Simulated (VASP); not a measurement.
# WSe2 in VASP: single point with r2SCAN+rVV10

Aim: the single point of WSe2 with r2SCAN+rVV10.

All numbers are computed with VASP 6.6.1; they aren't measurements. Logs are shortened: lines on timing, memory, paths and dates and some standing lists are left out, and cuts for length are marked.

### 1 The cell of the first run

The cell holds a slab with vacuum, 3 atoms: a = 3.299 Å, b = 3.299 Å, c = 30.592 Å, α = 90.00°, β = 90.00°, γ = 120.00°.

### 2 Single point, r2SCAN+rVV10

The input, POSCAR:

```
WSe2
1.0
    3.2985856476      0.0000000000      0.0000000000
   -1.6492928238      2.8566589673      0.0000000000
    0.0000000000      0.0000000000     30.5921072101
Se W
2 1
Direct
    0.3333333333      0.6666666667      0.6463131828
    0.3333333333      0.6666666667      0.7559487691
    0.6666666667      0.3333333333      0.7015813884
```

The input, INCAR.step1:

```
SYSTEM = WSe2
  PREC = Accurate
  ENCUT = 440
  ISMEAR = 0
  SIGMA = 0.04
  LREAL = .FALSE.
  LASPH = .TRUE.
  NELM = 120
  LDIPOL = .TRUE.
  IDIPOL = 3
  DIPOL = 0.5 0.5 0.701
  NBANDS = 20
  GGA = PE
  ALGO = Normal
  EDIFF = 1E-5
  LWAVE = .TRUE.
  LCHARG = .FALSE.
  GGA_COMPAT = .FALSE.
  NELMDL = -8
```

The input, INCAR.step2:

```
SYSTEM = WSe2
  PREC = Accurate
  ENCUT = 440
  EDIFF = 1E-6
  ISMEAR = 0
  SIGMA = 0.04
  LREAL = .FALSE.
  LASPH = .TRUE.
  NELM = 120
  ALGO = Normal
  ISIF = 2
  LWAVE = .FALSE.
  LCHARG = .FALSE.
  LDIPOL = .TRUE.
  IDIPOL = 3
  DIPOL = 0.5 0.5 0.701
  METAGGA = R2SCAN
  LMIXTAU = .TRUE.
  LUSE_VDW = .TRUE.
  IVDW_NL = 2
  BPARAM = 11.95
  CPARAM = 0.0093
  NBANDS = 20
  ISTART = 1
  GGA_COMPAT = .FALSE.
```

The input, KPOINTS:

```
Automatic mesh
0
G
  15 15 1
  0 0 0
```

Potentials or basis: VASP PAW PBE potentials, release 64 (Se, W_sv).

Launch:

```console
$ cat potpaw_PBE.64/Se/POTCAR potpaw_PBE.64/W_sv/POTCAR > POTCAR
$ cp INCAR.step1 INCAR
$ mpirun -np 1 vasp_std > vasp.out
$ cp INCAR.step2 INCAR
$ mpirun -np 1 vasp_std > vasp.out
```

OUTCAR:

```text
SYSTEM = WSe2
   PREC = Accurate
   ENCUT = 440
   EDIFF = 1E-6
   ISMEAR = 0
   LREAL = .FALSE.
   LASPH = .TRUE.
   NELM = 120
   ISIF = 2
   METAGGA = R2SCAN
   IVDW_NL = 2
   BPARAM = 11.95
   ISTART = 1

 ion  position               nearest neighbor table
   1  0.333  0.667  0.646-   3 2.55   3 2.55   3 2.55
   2  0.333  0.667  0.756-   3 2.53   3 2.53   3 2.53
   3  0.667  0.333  0.702-   2 2.53   2 2.53   2 2.53   1 2.55   1 2.55   1 2.55

  LATTYP: Found a hexagonal cell.
 ALAT       =     3.2985856476
 C/A-ratio  =     9.2743104101

  Lattice vectors:

 A1 = (   3.2985856476,   0.0000000000,   0.0000000000)
 A2 = (  -1.6492928238,   2.8566589673,   0.0000000000)
 A3 = (   0.0000000000,   0.0000000000,  30.5921072101)

Analysis of symmetry for initial positions (statically):
=====================================================================
 Subroutine PRICEL returns:
 Original cell was already a primitive cell.

 Routine SETGRP: Setting up the symmetry group for a
 hexagonal supercell.

 Subroutine GETGRP returns: Found  6 space group operations
 (whereof  6 operations were pure point group operations)
 out of a pool of 24 trial point group operations.

The static configuration has the point symmetry C_3v.

Analysis of symmetry for dynamics (positions and initial velocities):
=====================================================================
 Subroutine PRICEL returns:
 Original cell was already a primitive cell.

 Routine SETGRP: Setting up the symmetry group for a
 hexagonal supercell.

 Subroutine GETGRP returns: Found  6 space group operations
 (whereof  6 operations were pure point group operations)
 out of a pool of 24 trial point group operations.

The dynamic configuration has the point symmetry C_3v.

 Subroutine INISYM returns: Found  6 space group operations
 (whereof  6 operations are pure point group operations),
 and found     1 'primitive' translations

----------------------------------------------------------------------------------------

                                     Primitive cell

  volume of cell :     288.2674

  direct lattice vectors                    reciprocal lattice vectors
     3.298585648  0.000000000  0.000000000     0.303160235  0.175029643  0.000000000
[... 91 lines left out ...]
   NSW    =      0    number of steps for IOM
   IBRION =     -1    ionic relax: 0-MD 1-quasi-New 2-CG
   NFREE  =      0    steps in history (QN), initial steepest desc. (CG)
   ISIF   =      2    stress and relaxation
   ISYM   =      2    0-nonsym 1-usesym 2-fastsym
   POTIM  = 0.5000    time-step for ionic-motion
   TEBEG  =    0.0;   TEEND  =   0.0 temperature during run
   PSTRESS=    0.0 pullay stress
   NELECT =      26.0000    total number of electrons
   NUPDOWN=      -1.0000    fix difference up-down
   EMIN   =  10.00;   EMAX   =-10.00  energy-range for DOS
   EFERMI =   0.00;   METHOD = LEGACY
   ISMEAR =     0;   SIGMA  =   0.04  broadening in eV -4-tet -1-fermi 0-gaus
   EFERMI_NEDOS =   21; number of points for ismear=-14 and -15
   IALGO  =     38    algorithm
   IMIX   =      4    mixing-type and parameters
     AMIX     =   0.40;   BMIX     =  1.00
     AMIX_MAG =   1.60;   BMIX_MAG =  1.00
  volume/ion in A,a.u.               =      96.09       648.44
  Fermi-wavevector in a.u.,A,eV,Ry     =   0.734177  1.387393  7.333756  0.539016
  Thomas-Fermi vector in A             =   1.827066
   LORBIT       =      0    0 simple, 1 ext, 2 COOP (PROOUT), +10 PAW based schemes
   METAGGA = R2SCAN    functional components
   LHFCALC =     F    Hartree Fock is set to
   AEXX    =    0.0000 exact exchange contribution
   IVDW_NL    =     2    kernel type
   BPARAM     =11.9500
   IVDW    =     0    specifies the selected vdW correction
   LEPSILON=     F    determine dielectric tensor
   LRPA    =     F    only Hartree local field effects (RPA)
 non-spin polarized calculation
 Gauss-broadening in eV      SIGMA  =   0.04
  energy-cutoff  :      440.00
  volume of cell :      288.27
 maximum number of plane-waves:      6087
 NGX is ok and might be reduce to    24
   NGX = 11   NGY = 11   NGZ =105

 number of electron      25.9999993 magnetization

 dipolmoment           0.000000      0.000000      0.001043 electrons x Angstroem

 Free energy of the ion-electron system (eV)
  ---------------------------------------------------
  ext. energy  EPLUGINS =         0.00000000
  ---------------------------------------------------
  free energy    TOTEN  =       -81.06039148 eV

  energy without entropy =      -81.06039148  energy(sigma->0) =      -81.06039148

 E-fermi :  -2.5697     XC(G=0):  -2.6549

 val. band max:       -2.9824622636   @ k =   0.3333   0.3333   0.0000
 cond. band min:      -1.2540823061   @ k =   0.3333   0.3333   0.0000
 fundamental gap:      1.7283799575
 Fermi energy:        -2.5697178456

 k-point     1 :       0.0000    0.0000    0.0000
  band No.  band energies     occupation
      1     -78.9757      2.00000
      2     -42.5622      2.00000
      3     -42.4398      2.00000
      4     -42.4398      2.00000
      5     -18.3944      2.00000
      6     -17.0669      2.00000
[... 541 lines left out ...]
     19       5.0910      0.00000
     20       5.9412      0.00000

 [... further k-points ...]

------------------------ aborting loop because EDIFF is reached ----------------------------------------

 vacuum level on the upper side and lower side of the slab       (xc-potential included)         0.049         0.032

  FORCE on cell =-STRESS in cart. coord.  units (eV):
  Direction    XX          YY          ZZ          XY          YZ          ZX
  --------------------------------------------------------------------------------------
  -------------------------------------------------------------------------------------
  Total       -0.0059063     -0.0059063     -0.4991228     -0.0000000     -0.0000000      0.0000000
  in kB       -0.0328267     -0.0328267     -2.7741019     -0.0000000     -0.0000000      0.0000000
  external PRESSURE =      -0.9465851 kB  Pullay stress =       0.0000000 kB

 VOLUME and BASIS-vectors are now :
 -----------------------------------------------------------------------------
  energy-cutoff  :      440.00
  volume of cell :      288.27
      direct lattice vectors                 reciprocal lattice vectors
     3.298585648  0.000000000  0.000000000     0.303160235  0.175029643  0.000000000
    -1.649292824  2.856658967  0.000000000     0.000000000  0.350059287  0.000000000
     0.000000000  0.000000000 30.592107210     0.000000000  0.000000000  0.032688170

 POSITION                                       TOTAL-FORCE (eV/Angst)
 -----------------------------------------------------------------------------------
     -0.00000      1.90444     19.77208         0.000000      0.000000      0.343661
     -0.00000      1.90444     23.12607        -0.000000      0.000000      0.062136
      1.64929      0.95222     21.46285         0.000000      0.000000     -0.405798
 -----------------------------------------------------------------------------------
    total drift:                               -0.000000     -0.000000      0.000231

  FREE ENERGIE OF THE ION-ELECTRON SYSTEM (eV)
  ---------------------------------------------------
  free  energy   TOTEN  =       -81.0603914846 eV

  energy  without entropy=      -81.0603914846  energy(sigma->0) =      -81.06039148

 vacuum level on the upper side and lower side of the slab         2.389         2.371
```

OSZICAR.step1:

```text
N       E                     dE             d eps       ncg     rms          rms(c)
DAV:   1     0.160533177555E+03    0.16053E+03   -0.11881E+04  1344   0.851E+02
DAV:   2    -0.734521727943E+01   -0.16788E+03   -0.16267E+03  1488   0.200E+02
DAV:   3    -0.223955948521E+02   -0.15050E+02   -0.14993E+02  1528   0.599E+01
[... 13 lines left out ...]
DAV:  17    -0.216134201570E+02   -0.25769E-03   -0.58535E-05  1264   0.282E-02    0.867E-03
DAV:  18    -0.216134963128E+02   -0.76156E-04   -0.74571E-06  1056   0.122E-02    0.605E-03
DAV:  19    -0.216135564135E+02   -0.60101E-04   -0.29073E-06  1076   0.637E-03    0.195E-03
DAV:  20    -0.216135933724E+02   -0.36959E-04   -0.11640E-06  1016   0.398E-03    0.328E-03
DAV:  21    -0.216136176244E+02   -0.24252E-04   -0.51200E-07   924   0.202E-03    0.987E-04
DAV:  22    -0.216136256282E+02   -0.80038E-05   -0.38386E-07  1016   0.167E-03
   1 F= -.21613626E+02 E0= -.21613626E+02  d E =-.160892E-44
```

Run time: 14 min. Hardware: 1 thread of Intel Xeon (Emerald Rapids), shared host; peak memory 0.88 GiB.

Results:

```yaml
Free_energy: -81.0604 eV
Largest_force: 0.406 eV/Å
Band_gap_on_the_k_mesh: 1.73 eV
```

Forces on the atoms (eV/Å):
```
Se   0.000  0.000  0.344
Se   0.000  0.000  0.062
W    0.000  0.000 -0.406
```

Levels at points of the mesh, in eV from the valence-band top:
| k point | band 9 | band 10 | band 11 | band 12 | band 13 | band 14 | band 15 | band 16 | band 17 | band 18 |
| --- | --- | --- | --- | --- | --- | --- | --- | --- | --- | --- |
| (0.00, 0.00, 0.00) | -2.47 | -2.33 | -1.30 | -1.30 | -0.35 | 3.11 | 3.11 | 3.28 | 3.28 | 4.84 |

Caveat: the PAW data sets were made with another functional, which shifts forces and pressure a little; spin-orbit coupling is left out, which moves the levels of the heavy elements.
